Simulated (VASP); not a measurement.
# MgSe (F-43m) in VASP: G0W0 quasiparticle levels with PBE

Aim: the G0W0 quasiparticle levels of MgSe with PBE.

Everything below comes from runs of VASP 6.6.1. Logs are shortened: lines on timing, memory, paths and dates and some standing lists are left out, and cuts for length are marked.

## (1) The cell of the first run

The structure is cubic, space group F-43m (No. 216). The conventional cell has a = 5.947 Å, b = 5.947 Å, c = 5.947 Å, α = 90.00°, β = 90.00°, γ = 90.00°. Mg (site symmetry -43m) has 4 Se at 2.58 Å within 3.4 Å. Within 3.4 Å of Se (site symmetry -43m) lie 4 Mg at 2.58 Å.

## (2) G0W0 quasiparticle levels, PBE

The input, POSCAR:

```
MgSe
1.0
    0.0000000000      2.9735414851      2.9735414851
    2.9735414851      0.0000000000      2.9735414851
    2.9735414851      2.9735414851      0.0000000000
Mg Se
1 1
Direct
    0.0000000000      0.0000000000      0.0000000000
    0.2500000000      0.2500000000      0.2500000000
```

The input, INCAR.step1:

```
SYSTEM = MgSe
PREC = Accurate ; ENCUT = 500
EDIFF = 1E-8 ; ISMEAR = 0
SIGMA = 0.01 ; LREAL = .False.
LASPH = .True. ; NELM = 80
ALGO = Normal ; LWAVE = .True.
LCHARG = .False. ; GGA = PE
```

The input, INCAR.step2:

```
SYSTEM = MgSe
PREC = Accurate ; ENCUT = 500
EDIFF = 1E-8 ; ISMEAR = 0
SIGMA = 0.01 ; LREAL = .False.
LASPH = .True. ; NELM = 1
ALGO = Exact ; LWAVE = .True.
LCHARG = .False. ; GGA = PE
NBANDS = 64 ; LOPTICS = .True.
ISTART = 1
```

The input, INCAR.step3:

```
SYSTEM = MgSe
PREC = Accurate ; ENCUT = 500
EDIFF = 1E-8 ; ISMEAR = 0
SIGMA = 0.01 ; LREAL = .False.
LASPH = .True. ; ALGO = EVGW0
LWAVE = .False. ; LCHARG = .False.
GGA = PE ; NELMGW = 1
NBANDS = 64 ; ENCUTGW = 80.0
NOMEGA = 48 ; PRECFOCK = Fast
ISTART = 1 ; NBANDSGW = 12
```

The input, KPOINTS:

```
regular mesh
0
Gamma
  4 4 4
  0 0 0
```

Potentials or basis: VASP PAW PBE potentials, release 64 (Mg_GW, Se_GW).

Run with:

```bash
$ cat potpaw_PBE.64/Mg_GW/POTCAR potpaw_PBE.64/Se_GW/POTCAR > POTCAR
$ cp INCAR.step1 INCAR
$ mpirun -np 1 vasp_std > vasp.out
$ cp INCAR.step2 INCAR
$ mpirun -np 1 vasp_std > vasp.out
$ cp INCAR.step3 INCAR
$ mpirun -np 1 vasp_std > vasp.out
```

OUTCAR:

```text
SYSTEM = MgSe
   PREC = Accurate
   ENCUT = 500
   EDIFF = 1E-8
   ISMEAR = 0
   LREAL = .False.
   LASPH = .True.
   GGA = PE
   NELMGW = 1
   ENCUTGW = 80.0
   PRECFOCK = Fast
   ISTART = 1

 ion  position               nearest neighbor table
   1  0.000  0.000  0.000-   2 2.58   2 2.58   2 2.58   2 2.58
   2  0.250  0.250  0.250-   1 2.58   1 2.58   1 2.58   1 2.58

  LATTYP: Found a face centered cubic cell.
 ALAT       =     5.9470829702

  Lattice vectors:

 A1 = (   0.0000000000,   2.9735414851,   2.9735414851)
 A2 = (   2.9735414851,   0.0000000000,   2.9735414851)
 A3 = (   2.9735414851,   2.9735414851,   0.0000000000)

Analysis of symmetry for initial positions (statically):
=====================================================================
 Subroutine PRICEL returns:
 Original cell was already a primitive cell.

 Routine SETGRP: Setting up the symmetry group for a
 face centered cubic supercell.

 Subroutine GETGRP returns: Found 24 space group operations
 (whereof 24 operations were pure point group operations)
 out of a pool of 48 trial point group operations.

The static configuration has the point symmetry T_d .

Analysis of symmetry for dynamics (positions and initial velocities):
=====================================================================
 Subroutine PRICEL returns:
 Original cell was already a primitive cell.

 Routine SETGRP: Setting up the symmetry group for a
 face centered cubic supercell.

 Subroutine GETGRP returns: Found 24 space group operations
 (whereof 24 operations were pure point group operations)
 out of a pool of 48 trial point group operations.

The dynamic configuration has the point symmetry T_d .

 Subroutine INISYM returns: Found 24 space group operations
 (whereof 24 operations are pure point group operations),
 and found     1 'primitive' translations

----------------------------------------------------------------------------------------

                                     Primitive cell

  volume of cell :      52.5838

  direct lattice vectors                    reciprocal lattice vectors
     0.000000000  2.973541485  2.973541485    -0.168149663  0.168149663  0.168149663
     2.973541485  0.000000000  2.973541485     0.168149663 -0.168149663  0.168149663
     2.973541485  2.973541485  0.000000000     0.168149663  0.168149663 -0.168149663

  length of vectors
     4.205222697  4.205222697  4.205222697     0.291243760  0.291243760  0.291243760

  position of ions in fractional coordinates (direct lattice)
     0.000000000  0.000000000  0.000000000
     0.250000000  0.250000000  0.250000000

  ion indices of the primitive-cell ions
   primitive index   ion index
                 1           1
                 2           2

----------------------------------------------------------------------------------------

 KPOINTS: regular mesh

Automatic generation of k-mesh.
 Grid dimensions read from file:
 generate k-points for:    4    4    4

 Generating k-lattice:

  Cartesian coordinates                     Fractional coordinates (reciprocal lattice)
    -0.042037416  0.042037416  0.042037416     0.250000000  0.000000000  0.000000000
     0.042037416 -0.042037416  0.042037416     0.000000000  0.250000000  0.000000000
     0.042037416  0.042037416 -0.042037416     0.000000000  0.000000000  0.250000000

  Length of vectors
     0.072810940  0.072810940  0.072810940

  Shift w.r.t. Gamma in fractional coordinates (k-lattice)
     0.000000000  0.000000000  0.000000000

 Subroutine IBZKPT returns following result:
 ===========================================

 Found      8 irreducible k-points:

 Following reciprocal coordinates:
            Coordinates               Weight
  0.000000  0.000000  0.000000      1.000000
  0.250000  0.000000  0.000000      8.000000
  0.500000  0.000000  0.000000      4.000000
  0.250000  0.250000  0.000000      6.000000
  0.500000  0.250000  0.000000     24.000000
 -0.250000  0.250000  0.000000     12.000000
  0.500000  0.500000  0.000000      3.000000
 -0.250000  0.500000  0.250000      6.000000
   k-points           NKPTS =      8   k-points in BZ     NKDIM =     64   number of bands    NBANDS=     64
   number of dos      NEDOS =    301   number of ions     NIONS =      2
   total plane-waves  NPLWV =  32768
   dimension x,y,z NGX =    32 NGY =   32 NGZ =   32
   dimension x,y,z NGXF=    64 NGYF=   64 NGZF=   64
   ions per type =               1   1
   NGX,Y,Z   is equivalent  to a cutoff of  12.65, 12.65, 12.65 a.u.
   NGXF,Y,Z  is equivalent  to a cutoff of  25.30, 25.30, 25.30 a.u.
 SYSTEM =  MgSe
   PREC   = accura    normal or accurate (medium, high low for compatibility)
   ISTART =      1    job   : 0-new  1-cont  2-samecut
   ICHARG =      0    charge: 1-file 2-atom 10-const
   ISPIN  =      1    spin polarized calculation?
   LNONCOLLINEAR =      F non collinear calculations
   LSORBIT =      F    spin-orbit coupling
   LASPH  =      T    aspherical Exc in radial PAW
   ENCUT  =  500.0 eV  36.75 Ry    6.06 a.u.   7.67  7.67  7.67*2*pi/ulx,y,z
   NELM   =     60;   NELMIN=  2; NELMDL=  0     # of ELM steps
   EDIFF  = 0.1E-07   stopping-criterion for ELM
   LREAL  =      F    real-space projection
   EDIFFG = 0.1E-06   stopping-criterion for IOM
   NSW    =      0    number of steps for IOM
   IBRION =     -1    ionic relax: 0-MD 1-quasi-New 2-CG
   NFREE  =      0    steps in history (QN), initial steepest desc. (CG)
   ISIF   =      0    stress and relaxation
   ISYM   =      3    0-nonsym 1-usesym 2-fastsym
   POTIM  = 0.5000    time-step for ionic-motion
   TEBEG  =    0.0;   TEEND  =   0.0 temperature during run
   PSTRESS=    0.0 pullay stress
   NELECT =       8.0000    total number of electrons
   NUPDOWN=      -1.0000    fix difference up-down
   EMIN   =  10.00;   EMAX   =-10.00  energy-range for DOS
   EFERMI =   0.00;   METHOD = LEGACY
   ISMEAR =     0;   SIGMA  =   0.01  broadening in eV -4-tet -1-fermi 0-gaus
   EFERMI_NEDOS =   21; number of points for ismear=-14 and -15
   IALGO  =     38    algorithm
   IMIX   =      4    mixing-type and parameters
     AMIX     =   0.40;   BMIX     =  1.00
     AMIX_MAG =   1.60;   BMIX_MAG =  1.00
  volume/ion in A,a.u.               =      26.29       177.43
  Fermi-wavevector in a.u.,A,eV,Ry     =   0.873952  1.651529 10.392018  0.763792
  Thomas-Fermi vector in A             =   1.993415
   LORBIT       =      0    0 simple, 1 ext, 2 COOP (PROOUT), +10 PAW based schemes
   GGA     = PE    functional components
   LHFCALC =     T    Hartree Fock is set to
   PRECFOCK=fast      Normal, Fast or Accurate (Low or Medium for compatibility)
   ENCUT4O =  -1.0   cutoff for four orbital integrals eV
   NKREDX  =     1    reduce k-point grid by
   NKREDY  =     1    reduce k-point grid by
   NKREDZ  =     1    reduce k-point grid by
   AEXX    =    1.0000 exact exchange contribution
   HFSCREEN=    0.0000 screening length (either q_TF or 0.3 A-1)
   HFSCREENC=   0.0000 screening length for correlation (either q_TF or 0.3 A-1)
   ENCUTFOCK=  -1.0 apply spherical cutoff to Coloumb kernel
   IVDW    =     0    specifies the selected vdW correction
   LEPSILON=     F    determine dielectric tensor
   LRPA    =     F    only Hartree local field effects (RPA)
   LRPAFORCE           =     F    calculate RPA forces
   ENCUTGW             =  80.0    cutoff for response function in eV
   ENCUTGWSOFT         =  64.0    soft cutoff for Coulomb kernel in GW response function in eV
   ENCUTLF             =  -1.0    cutoff for local field effects
   NELMGW              =     1    number of iterations in solving QP/BSE equation
   NELMHF              =     1    number of iterations in the inner HF iteration
   NKREDLFX            =     1    NKREDLFY  =   1   NKREDLFZ  =   1
 non-spin polarized calculation
 Gauss-broadening in eV      SIGMA  =   0.01
  energy-cutoff  :      500.00
  volume of cell :       52.58
 maximum number of plane-waves:      1363
 NGX is ok and might be reduce to    32
  NGX = 18; NGY = 18; NGZ = 18
   NGX = 15   NGY = 15   NGZ = 15
 maximum number of plane-waves:        92
 NGX is ok and might be reduce to    14

 QP shifts <psi_nk| G(iteration)W_0 |psi_nk>: iteration 1
 for sc-GW calculations column KS-energies equals QP-energies in previous step
 and V_xc(KS)=  KS-energies - (<T + V_ion + V_H > + <T+V_H+V_ion>^1  + <V_x>^1)

 k-point   1 :       0.0000    0.0000    0.0000
  band No.  KS-energies  QP-energies   sigma(KS)   V_xc(KS)     V^pw_x(r,r')   Z            occupation Imag(sigma)

      1     -10.9169     -11.5368     -13.1585     -12.2586     -19.7049       0.6888       2.0000       1.3251
      2       0.6834      -0.1126     -12.8654     -11.8357     -14.7507       0.7731       2.0000       0.0767
      3       0.6834      -0.1126     -12.8654     -11.8357     -14.7507       0.7731       2.0000       0.0767
      4       0.6834      -0.1126     -12.8654     -11.8357     -14.7507       0.7731       2.0000       0.0767
      5       3.3073       3.8816      -7.2495      -7.9741      -4.1499       0.7925       0.0000      -0.0683
      6       7.7838       8.4474      -7.2334      -8.0936      -3.4611       0.7714       0.0000      -0.1003
      7       7.7838       8.4474      -7.2334      -8.0936      -3.4611       0.7714       0.0000      -0.1003
      8       7.7838       8.4474      -7.2334      -8.0936      -3.4611       0.7714       0.0000      -0.1003
      9      10.9608      11.6568      -7.5590      -8.4692      -3.3770       0.7646       0.0000      -0.1660
     10      10.9608      11.6568      -7.5590      -8.4692      -3.3770       0.7646       0.0000      -0.1660
     11      12.3315      12.6746      -6.2029      -6.6602      -1.5273       0.7504       0.0000      -0.2949
     12      13.2068      13.3985      -6.3639      -6.6186      -1.5475       0.7529       0.0000      -0.4640

 k-point   2 :       0.2500    0.0000    0.0000
  band No.  KS-energies  QP-energies   sigma(KS)   V_xc(KS)     V^pw_x(r,r')   Z            occupation Imag(sigma)
[... 97 lines left out ...]
      1     -10.1705     -10.5876     -13.5379     -12.9292     -19.9873       0.6852       2.0000       1.1756
      2      -1.7981      -2.7792     -11.5172     -10.1833     -13.9506       0.7355       2.0000       0.1203
      3      -1.1925      -2.2036     -11.7107     -10.3538     -13.9584       0.7452       2.0000       0.1035
      4      -0.7128      -1.6625     -11.7462     -10.4802     -13.8062       0.7502       2.0000       0.0910
      5       5.8821       6.2766      -7.2009      -7.7057      -3.8223       0.7815       0.0000      -0.0872
      6       7.7977       8.6830      -8.2634      -9.4254      -4.4968       0.7619       0.0000      -0.1071
      7       8.2029       8.7652      -6.8903      -7.6279      -2.8400       0.7622       0.0000      -0.1257
      8       8.3856       8.8914      -7.3025      -7.9554      -3.5929       0.7747       0.0000      -0.1042
      9      12.1693      12.7394      -7.6318      -8.4237      -2.6489       0.7199       0.0000      -0.3621
     10      13.5106      13.9460      -7.4842      -8.0704      -2.5458       0.7427       0.0000      -0.4432
     11      14.1506      15.0579      -8.6154      -9.8243      -3.8171       0.7505       0.0000      -0.4104
     12      14.8421      15.7093      -8.1160      -9.2455      -3.2625       0.7678       0.0000      -0.5267
```

It took 3.4 min on 1 thread of Intel Xeon 8259CL, shared host; peak memory 0.56 GiB.

What came out:

| Item | Value |
| --- | --- |
| Band gap on the k mesh, mean-field level | 2.62 eV, direct |
| Quasiparticle gap | 3.99 eV |
| Least direct quasiparticle gap | 3.99 eV |

Caveat: the k points lie up to 0.46 Å⁻¹ apart; bands, screening cutoff and mesh are small and nothing is extrapolated, so the quasiparticle values aren't converged.
